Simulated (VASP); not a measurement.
# V (Fd-3m) in VASP: further runs, part 2 of 2

VASP 6.6.1.

## (3) Single point, LDA (7.44 Å³/atom)

Input file INCAR:

```
  ALGO = Normal
  EDIFF = 1E-6
  ENCUT = 500
  GGA = CA
  GGA_COMPAT = F
  ISIF = 2
  ISMEAR = -1
  LASPH = T
  LCHARG = T
  LELF = T
  LREAL = F
  LVHAR = T
  LWAVE = F
  NBANDS = 20
  NELM = 120
  PREC = Accurate
  SIGMA = 0.05
```

Input file KPOINTS:

```
k-points
0
Gamma
  13 13 13
```

Input file POSCAR:

```
V
1.0
    0.0000000000      1.9519859340      1.9519859340
    1.9519859340      0.0000000000      1.9519859340
    1.9519859340      1.9519859340      0.0000000000
V
2
Direct
   -0.1250000000     -0.1250000000     -0.1250000000
    0.1250000000      0.1250000000      0.1250000000
```

Potentials or basis: VASP PAW LDA potentials, release 64 (V_sv).

Run with:

```sh
$ cat potpaw_LDA.64/V_sv/POTCAR > POTCAR
$ mpirun -np 1 vasp_std > vasp.out
```

Wall time 35 s (1 thread of Intel Xeon 8259CL, shared host); peak memory 0.13 GiB.

It converged, with:

```yaml
Free_energy: -2.8629 eV
Pressure: 466.9 GPa
Band_gap_on_the_k_mesh: zero (bands 13 and 14 overlap by 2.78 eV)
```

Levels at points of the mesh, in eV from the Fermi level:
```
           k point  band 11  band 12  band 13  band 14  band 15  band 16
(0.00, 0.00, 0.00)    -5.98    -1.82    -1.82    -1.82     3.76     3.76
```

Caveat: atoms lie so close that the PAW spheres overlap strongly, which falsifies energies and pressures; the cell stands under pressure.

## (4) Single point, LDA (9.92 Å³/atom)

This run uses another cell than the first one, of 9.92 Å³/atom.

Input file INCAR:

```
SYSTEM = V
PREC = Accurate ; ENCUT = 500
EDIFF = 1E-6 ; ISMEAR = -1
SIGMA = 0.05 ; LREAL = .False.
LASPH = .True. ; NELM = 120
ALGO = Normal ; ISIF = 2
LWAVE = .False. ; LCHARG = .False.
GGA = CA ; NBANDS = 20
GGA_COMPAT = .False.
```

Input file KPOINTS:

```
regular mesh
0
Gamma
  13 13 13
  0 0 0
```

Input file POSCAR:

```
V
1.0
    0.0000000000      2.1484385150      2.1484385150
    2.1484385150      0.0000000000      2.1484385150
    2.1484385150      2.1484385150      0.0000000000
V
2
Direct
   -0.1250000000     -0.1250000000     -0.1250000000
    0.1250000000      0.1250000000      0.1250000000
```

Potentials or basis: VASP PAW LDA potentials, release 64 (V_sv).

Run with:

```sh
$ cat potpaw_LDA.64/V_sv/POTCAR > POTCAR
$ mpirun -np 1 vasp_std > vasp.out
```

OUTCAR:

```text
SYSTEM = V
   PREC = Accurate
   ENCUT = 500
   EDIFF = 1E-6
   ISMEAR = -1
   LREAL = .False.
   LASPH = .True.
   NELM = 120
   ISIF = 2
   GGA = CA

 ion  position               nearest neighbor table
   1  0.875  0.875  0.875-   2 1.86   2 1.86   2 1.86   2 1.86
   2  0.125  0.125  0.125-   1 1.86   1 1.86   1 1.86   1 1.86

  LATTYP: Found a face centered cubic cell.
 ALAT       =     4.2968770300

  Lattice vectors:

 A1 = (   0.0000000000,   2.1484385150,   2.1484385150)
[... 739 lines left out ...]

------------------------ aborting loop because EDIFF is reached ----------------------------------------

  FORCE on cell =-STRESS in cart. coord.  units (eV):
  Direction    XX          YY          ZZ          XY          YZ          ZX
  --------------------------------------------------------------------------------------
  -------------------------------------------------------------------------------------
  Total       18.1116965     18.1116965     18.1116965     -0.0000000     -0.0000000     -0.0000000
  in kB     1463.0896224   1463.0896224   1463.0896224     -0.0000000     -0.0000000     -0.0000000
  external PRESSURE =    1463.0896224 kB  Pullay stress =       0.0000000 kB

 VOLUME and BASIS-vectors are now :
 -----------------------------------------------------------------------------
  energy-cutoff  :      500.00
  volume of cell :       19.83
      direct lattice vectors                 reciprocal lattice vectors
     0.000000000  2.148438515  2.148438515    -0.232727163  0.232727163  0.232727163
     2.148438515  0.000000000  2.148438515     0.232727163 -0.232727163  0.232727163
     2.148438515  2.148438515  0.000000000     0.232727163  0.232727163 -0.232727163

 POSITION                                       TOTAL-FORCE (eV/Angst)
 -----------------------------------------------------------------------------------
      3.75977      3.75977      3.75977         0.000000      0.000000     -0.000000
      0.53711      0.53711      0.53711        -0.000000     -0.000000      0.000000
 -----------------------------------------------------------------------------------
    total drift:                                0.000000      0.000000      0.000000

  FREE ENERGIE OF THE ION-ELECTRON SYSTEM (eV)
  ---------------------------------------------------
  free  energy   TOTEN  =       -11.4034294378 eV

  energy  without entropy=      -11.3857828978  energy(sigma->0) =      -11.39460617
```

It took 41 s on 1 thread of Intel Xeon 8259CL, shared host; peak memory 0.14 GiB.

What came out:

| Quantity | Value |
| --- | --- |
| Free energy | -11.4034 eV |
| Pressure | 146.3 GPa |
| Band gap on the k mesh | zero (bands 13 and 14 overlap by 2.61 eV) |

Levels at points of the mesh, in eV from the Fermi level:
| k point | band 11 | band 12 | band 13 | band 14 | band 15 | band 16 |
| --- | --- | --- | --- | --- | --- | --- |
| (0.00, 0.00, 0.00) | -3.90 | -1.41 | -1.41 | -1.41 | 2.57 | 2.57 |

Caveat: atoms lie so close that the PAW spheres overlap strongly, which falsifies energies and pressures; the cell stands under pressure.

## (5) Single point, LDA (11.24 Å³/atom)

This run uses another cell than the first one, of 11.24 Å³/atom.

Input file INCAR:

```
SYSTEM = V
ALGO = Normal
EDIFF = 1E-6
ENCUT = 500
GGA = CA
GGA_COMPAT = .FALSE.
ISIF = 2
ISMEAR = -1
LASPH = .TRUE.
LCHARG = .TRUE.
LELF = .TRUE.
LREAL = .FALSE.
LVHAR = .TRUE.
LWAVE = .FALSE.
NBANDS = 20
NELM = 120
PREC = Accurate
SIGMA = 0.05
```

Input file KPOINTS:

```
k-points
0
G
  13 13 13
  0 0 0
```

Input file POSCAR:

```
V
1.0
    0.0000000000      2.2399697332      2.2399697332
    2.2399697332      0.0000000000      2.2399697332
    2.2399697332      2.2399697332      0.0000000000
V
2
Direct
   -0.1250000000     -0.1250000000     -0.1250000000
    0.1250000000      0.1250000000      0.1250000000
```

Run with:

```sh
$ cat potpaw_LDA.64/V_sv/POTCAR > POTCAR
$ mpirun -np 1 vasp_std > vasp.out
```

Wall time 42 s (1 thread of Intel Xeon 8259CL, shared host); peak memory 0.14 GiB.

It converged, with:

```
Free energy            : -13.2145 eV
Pressure               : 79.5 GPa
Band gap on the k mesh : zero (bands 13 and 14 overlap by 2.61 eV)
```

Levels at points of the mesh, in eV from the Fermi level:
```
           k point  band 11  band 12  band 13  band 14  band 15  band 16
(0.00, 0.00, 0.00)    -3.10    -1.17    -1.17    -1.17     2.28     2.28
```

Caveat: atoms lie so close that the PAW spheres overlap strongly, which falsifies energies and pressures; the cell stands under pressure.

## (6) Single point, LDA, collinear spin, zero start

Input file INCAR:

```
SYSTEM = V
ALGO = Normal
EDIFF = 1E-6
ENCUT = 500
GGA = CA
GGA_COMPAT = .False.
ISIF = 2
ISMEAR = -1
ISPIN = 2
LASPH = .True.
LCHARG = .False.
LMAXMIX = 4
LORBIT = 11
LREAL = .False.
LWAVE = .False.
MAGMOM = 0 0
NBANDS = 24
NELM = 200
PREC = Accurate
SIGMA = 0.05
```

Input file KPOINTS:

```
k-points
0
Gamma
  13 13 13
  0 0 0
```

Input file POSCAR:

```
V
1.0
    0.0000000000      1.9519859340      1.9519859340
    1.9519859340      0.0000000000      1.9519859340
    1.9519859340      1.9519859340      0.0000000000
V
2
Direct
   -0.1250000000     -0.1250000000     -0.1250000000
    0.1250000000      0.1250000000      0.1250000000
```

Potentials or basis: VASP PAW LDA potentials, release 64 (V_sv).

Run with:

```sh
$ cat potpaw_LDA.64/V_sv/POTCAR > POTCAR
$ mpirun -np 1 vasp_std > vasp.out
```

It took 87 s on 1 thread of Intel Xeon 8259CL, shared host; peak memory 0.15 GiB.

The run converged. Its results:

- Free energy: -2.8629 eV
- Pressure: 467.0 GPa
- Band gap on the k mesh: zero (filled and empty bands overlap)
- Net moment: 0.00 μB per cell

Levels at points of the mesh, in eV from the Fermi level:
Spin up:
| k point | band 10 | band 11 | band 12 | band 13 | band 14 | band 15 | band 16 | band 17 |
| --- | --- | --- | --- | --- | --- | --- | --- | --- |
| (0.00, 0.00, 0.00) | -5.98 | -5.98 | -1.82 | -1.82 | -1.82 | 3.76 | 3.76 | 3.76 |
Spin down:
```csv
k point,band 10,band 11,band 12,band 13,band 14,band 15,band 16,band 17
"(0.00, 0.00, 0.00)",-5.98,-5.98,-1.82,-1.82,-1.82,3.76,3.76,3.76
```

Caveat: atoms lie so close that the PAW spheres overlap strongly, which falsifies energies and pressures; the cell stands under pressure; no moment was typed at the start, so none could form.

## (7) Summary

| spin | cell | gap on the mesh (eV) | pressure (GPa) |
| --- | --- | --- | --- |
| off | a = 2.761 Å, angles 60.0°, 2 atoms | none | 466.9 |
| off | a = 3.038 Å, angles 60.0°, 2 atoms | none | 146.3 |
| off | a = 3.168 Å, angles 60.0°, 2 atoms | none | 79.5 |
| collinear, zero start | a = 2.761 Å, angles 60.0°, 2 atoms | none | 467.0 |

Alike in all rows: task single point; level LDA; potentials or basis VASP PAW LDA potentials, release 64 (V_sv); k mesh 13 × 13 × 13; cutoff (eV) 500; smearing fermi-dirac 0.05 eV.

Caveats: atoms lie so close that the PAW spheres overlap strongly, which falsifies energies and pressures; the cell stands under pressure; no moment was typed at the start, so none could form (at least some runs).

Absolute energies hang on the potentials; compare differences alone.
